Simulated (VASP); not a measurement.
# AlGaAs2 (an interface model) in VASP: a series of runs

Runs on AlGaAs2 (an interface model). Level: PBEsol. Tasks: single point.

Program: VASP 6.6.1. These are calculated values, not measurements. Logs are shortened: lines on timing, memory, paths and dates and some standing lists are left out, and cuts for length are marked.

### Step 1. The cell of the first run

The cell holds layers of an interface, 4 atoms: a = 3.989 Å, b = 3.989 Å, c = 6.581 Å, α = 90.00°, β = 90.00°, γ = 120.00°.

### Step 2. Single point, PBEsol

The input, INCAR:

```
SYSTEM = AlGaAs2
  PREC = Accurate
  ENCUT = 400
  EDIFF = 1E-6
  ISMEAR = -1
  SIGMA = 0.05
  LREAL = .False.
  LASPH = .True.
  NELM = 120
  ALGO = Normal
  ISIF = 2
  LWAVE = .False.
  LCHARG = .True.
  GGA = PS
  LELF = .True.
  LVHAR = .True.
  NBANDS = 21
  GGA_COMPAT = .False.
```

The input, KPOINTS:

```
regular mesh
0
Gamma
  6 6 4
  0 0 0
```

The input, POSCAR:

```
AlGaAs2
1.0
    3.9889253558      0.0000002887      0.0000000000
   -1.9944629279      3.4545105476      0.0000000000
    0.0000000000      0.0000000000      6.5806326721
Ga Al As
1 1 2
Direct
    0.3333330000      0.6666670000      0.0005430000
    0.6666670000      0.3333330000      0.4987190000
    0.3333330000      0.6666670000      0.3738600000
    0.6666670000      0.3333330000      0.8735550000
```

Potentials or basis: VASP PAW PBE potentials, release 64 (Ga_d, Al, As).

Run with:

```console
> cat potpaw_PBE.64/Ga_d/POTCAR potpaw_PBE.64/Al/POTCAR potpaw_PBE.64/As/POTCAR > POTCAR
> mpirun -np 1 vasp_std > vasp.out
```

OUTCAR:

```text
SYSTEM = AlGaAs2
   PREC = Accurate
   ENCUT = 400
   EDIFF = 1E-6
   ISMEAR = -1
   LREAL = .False.
   LASPH = .True.
   NELM = 120
   ISIF = 2
   GGA = PS

 ion  position               nearest neighbor table
   1  0.333  0.667  0.001-   4 2.45   4 2.45   4 2.45   3 2.46
   2  0.667  0.333  0.499-   3 2.45   3 2.45   3 2.45   4 2.47
   3  0.333  0.667  0.374-   2 2.45   2 2.45   2 2.45   1 2.46
   4  0.667  0.333  0.874-   1 2.45   1 2.45   1 2.45   2 2.47

  LATTYP: Found a hexagonal cell.
 ALAT       =     3.9889253558
 C/A-ratio  =     1.6497256993

  Lattice vectors:

 A1 = (   3.9889253558,   0.0000002887,   0.0000000000)
 A2 = (  -1.9944629279,   3.4545105476,   0.0000000000)
 A3 = (   0.0000000000,   0.0000000000,   6.5806326721)

Analysis of symmetry for initial positions (statically):
=====================================================================
 Subroutine PRICEL returns:
 Original cell was already a primitive cell.

 Routine SETGRP: Setting up the symmetry group for a
 hexagonal supercell.

 Subroutine GETGRP returns: Found  6 space group operations
 (whereof  6 operations were pure point group operations)
 out of a pool of 24 trial point group operations.

The static configuration has the point symmetry C_3v.

Analysis of symmetry for dynamics (positions and initial velocities):
=====================================================================
 Subroutine PRICEL returns:
 Original cell was already a primitive cell.

 Routine SETGRP: Setting up the symmetry group for a
 hexagonal supercell.

 Subroutine GETGRP returns: Found  6 space group operations
 (whereof  6 operations were pure point group operations)
 out of a pool of 24 trial point group operations.

The dynamic configuration has the point symmetry C_3v.

 Subroutine INISYM returns: Found  6 space group operations
 (whereof  6 operations are pure point group operations),
 and found     1 'primitive' translations

----------------------------------------------------------------------------------------

                                     Primitive cell

  volume of cell :      90.6797

  direct lattice vectors                    reciprocal lattice vectors
     3.988925356  0.000000289  0.000000000     0.250694076  0.144738317  0.000000000
    -1.994462928  3.454510548  0.000000000    -0.000000021  0.289476597  0.000000000
[... 86 lines left out ...]
   ENCUT  =  400.0 eV  29.40 Ry    5.42 a.u.   6.50  6.50 10.73*2*pi/ulx,y,z
   NELM   =    120;   NELMIN=  2; NELMDL= -5     # of ELM steps
   EDIFF  = 0.1E-05   stopping-criterion for ELM
   LREAL  =      F    real-space projection
   EDIFFG = 0.1E-04   stopping-criterion for IOM
   NSW    =      0    number of steps for IOM
   IBRION =     -1    ionic relax: 0-MD 1-quasi-New 2-CG
   NFREE  =      0    steps in history (QN), initial steepest desc. (CG)
   ISIF   =      2    stress and relaxation
   ISYM   =      2    0-nonsym 1-usesym 2-fastsym
   POTIM  = 0.5000    time-step for ionic-motion
   TEBEG  =    0.0;   TEEND  =   0.0 temperature during run
   PSTRESS=    0.0 pullay stress
   NELECT =      26.0000    total number of electrons
   NUPDOWN=      -1.0000    fix difference up-down
   EMIN   =  10.00;   EMAX   =-10.00  energy-range for DOS
   EFERMI =   0.00;   METHOD = LEGACY
   ISMEAR =    -1;   SIGMA  =   0.05  broadening in eV -4-tet -1-fermi 0-gaus
   EFERMI_NEDOS =   21; number of points for ismear=-14 and -15
   IALGO  =     38    algorithm
   IMIX   =      4    mixing-type and parameters
     AMIX     =   0.40;   BMIX     =  1.00
     AMIX_MAG =   1.60;   BMIX_MAG =  1.00
  volume/ion in A,a.u.               =      22.67       152.98
  Fermi-wavevector in a.u.,A,eV,Ry     =   1.079516  2.039990 15.855626  1.165356
  Thomas-Fermi vector in A             =   2.215483
   LORBIT       =      0    0 simple, 1 ext, 2 COOP (PROOUT), +10 PAW based schemes
   GGA     = PS    functional components
   LHFCALC =     F    Hartree Fock is set to
   AEXX    =    0.0000 exact exchange contribution
   IVDW    =     0    specifies the selected vdW correction
   LEPSILON=     F    determine dielectric tensor
   LRPA    =     F    only Hartree local field effects (RPA)
 non-spin polarized calculation
  energy-cutoff  :      400.00
  volume of cell :       90.68
 maximum number of plane-waves:      1677
 NGX is ok and might be reduce to    28
   NGX = 13   NGY = 13   NGZ = 21

 number of electron      26.0000011 magnetization

 Free energy of the ion-electron system (eV)
  ---------------------------------------------------
  ext. energy  EPLUGINS =         0.00000000
  ---------------------------------------------------
  free energy    TOTEN  =       -19.09299461 eV

  energy without entropy =      -19.09298331  energy(sigma->0) =      -19.09298896

 E-fermi :   4.2911     XC(G=0):  -9.4694

 val. band max:        3.9068355602   @ k =   0.0000   0.0000   0.0000
 cond. band min:       4.6382068784   @ k =   0.0000   0.0000   0.0000
 fundamental gap:      0.7313713182
 Fermi energy:         4.2911088206

 k-point     1 :       0.0000    0.0000    0.0000
  band No.  band energies     occupation
      1     -10.8250      2.00000
      2     -10.7741      2.00000
      3     -10.7741      2.00000
      4     -10.7077      2.00000
      5     -10.7077      2.00000
      6      -8.5424      2.00000
[... 565 lines left out ...]
     20      11.1349      0.00000
     21      11.4350      0.00000

------------------------ aborting loop because EDIFF is reached ----------------------------------------

  FORCE on cell =-STRESS in cart. coord.  units (eV):
  Direction    XX          YY          ZZ          XY          YZ          ZX
  --------------------------------------------------------------------------------------
  -------------------------------------------------------------------------------------
  Total        0.2752024      0.2752024      0.0468404      0.0000000      0.0000000      0.0000000
  in kB        4.8624225      4.8624225      0.8276011      0.0000000      0.0000000      0.0000000
  external PRESSURE =       3.5174821 kB  Pullay stress =       0.0000000 kB

 VOLUME and BASIS-vectors are now :
 -----------------------------------------------------------------------------
  energy-cutoff  :      400.00
  volume of cell :       90.68
      direct lattice vectors                 reciprocal lattice vectors
     3.988925356  0.000000289  0.000000000     0.250694076  0.144738317  0.000000000
    -1.994462928  3.454510548  0.000000000    -0.000000021  0.289476597  0.000000000
     0.000000000  0.000000000  6.580632672     0.000000000  0.000000000  0.151961073

 POSITION                                       TOTAL-FORCE (eV/Angst)
 -----------------------------------------------------------------------------------
     -0.00000      2.30301      0.00357         0.000000     -0.000000      0.001445
      1.99446      1.15150      3.28189        -0.000000      0.000000      0.004460
     -0.00000      2.30301      2.46024        -0.000000      0.000000     -0.011127
      1.99446      1.15150      5.74854        -0.000000      0.000000      0.005222
 -----------------------------------------------------------------------------------
    total drift:                                0.001011     -0.000584      0.000775

  FREE ENERGIE OF THE ION-ELECTRON SYSTEM (eV)
  ---------------------------------------------------
  free  energy   TOTEN  =       -19.0929946074 eV

  energy  without entropy=      -19.0929833086  energy(sigma->0) =      -19.09298896
```

Wall time 32 s (1 thread of Intel Xeon Platinum 8259CL at 2.50GHz (Skylake/Cascade Lake), shared host); peak memory 0.19 GiB.

What came out:

```yaml
Free_energy: -19.0930 eV
Pressure: 0.4 GPa
Largest_force: 0.011 eV/Å
Band_gap_on_the_k_mesh: 0.73 eV, direct
```

Forces in eV/Å, atoms in the order of the input:
```
Ga   0.000  0.000  0.001
Al   0.000  0.000  0.004
As   0.000  0.000 -0.011
As   0.000  0.000  0.005
```

Caveat: the PAW data sets were made with another functional, which shifts forces and pressure a little.

### Step 3. Single point, PBEsol

The input, INCAR:

```
PREC = Accurate
ENCUT = 400
EDIFF = 1E-6
ISMEAR = -1
SIGMA = 0.05
LREAL = F
LASPH = T
NELM = 120
ALGO = Normal
ISIF = 2
LWAVE = F
LCHARG = F
GGA = PS
NBANDS = 21
GGA_COMPAT = F
```

The input, KPOINTS:

```
Automatic mesh
0
Gamma
  6 6 4
```

The input, POSCAR:

```
AlGaAs2
1.0
    3.9889250000      0.0000000000      0.0000000000
   -1.9944630000      3.4545110000      0.0000000000
    0.0000000000      0.0000000000      6.5923410000
Ga Al As
1 1 2
Direct
    0.3333330000      0.6666670000      0.0004680000
    0.6666670000      0.3333330000      0.4988100000
    0.3333330000      0.6666670000      0.3732880000
    0.6666670000      0.3333330000      0.8741110000
```

Potentials or basis: VASP PAW PBE potentials, release 64 (Ga_d, Al, As).

Run with:

```console
> cat potpaw_PBE.64/Ga_d/POTCAR potpaw_PBE.64/Al/POTCAR potpaw_PBE.64/As/POTCAR > POTCAR
> mpirun -np 1 vasp_std > vasp.out
```

Run time: 30 s. Hardware: 1 thread of Intel Xeon Platinum 8259CL at 2.50GHz (Skylake/Cascade Lake), shared host; peak memory 0.2 GiB.

Results (log left out):

```
Free energy            : -19.0930 eV
Pressure               : 0.2 GPa
Largest force          : 0.054 eV/Å
Band gap on the k mesh : 0.72 eV, direct
```

Forces in eV/Å, atoms in the order of the input:
```
Ga   0.000  0.000  0.015
Al   0.000  0.000  0.020
As   0.000  0.000  0.019
As   0.000  0.000 -0.054
```

Stress tensor (GPa, compression positive):
```
 0.44  0.00  0.00
 0.00  0.44  0.00
 0.00  0.00 -0.22
```

Levels at points of the mesh, in eV from the valence-band top:
| k point | band 10 | band 11 | band 12 | band 13 | band 14 | band 15 | band 16 | band 17 |
| --- | --- | --- | --- | --- | --- | --- | --- | --- |
| (0.00, 0.00, 0.00) | -1.13 | -0.21 | 0.00 | 0.00 | 0.72 | 1.70 | 3.69 | 3.69 |
| (0.50, 0.00, 0.00) | -3.90 | -2.51 | -2.31 | -1.09 | 1.40 | 2.65 | 3.64 | 4.49 |
| (0.00, 0.00, 0.50) | -0.76 | -0.76 | -0.51 | -0.51 | 1.56 | 2.31 | 4.27 | 4.27 |
| (0.50, 0.00, 0.50) | -2.13 | -1.98 | -1.93 | -1.86 | 1.23 | 1.79 | 2.65 | 3.17 |

Caveat: the PAW data sets were made with another functional, which shifts forces and pressure a little.
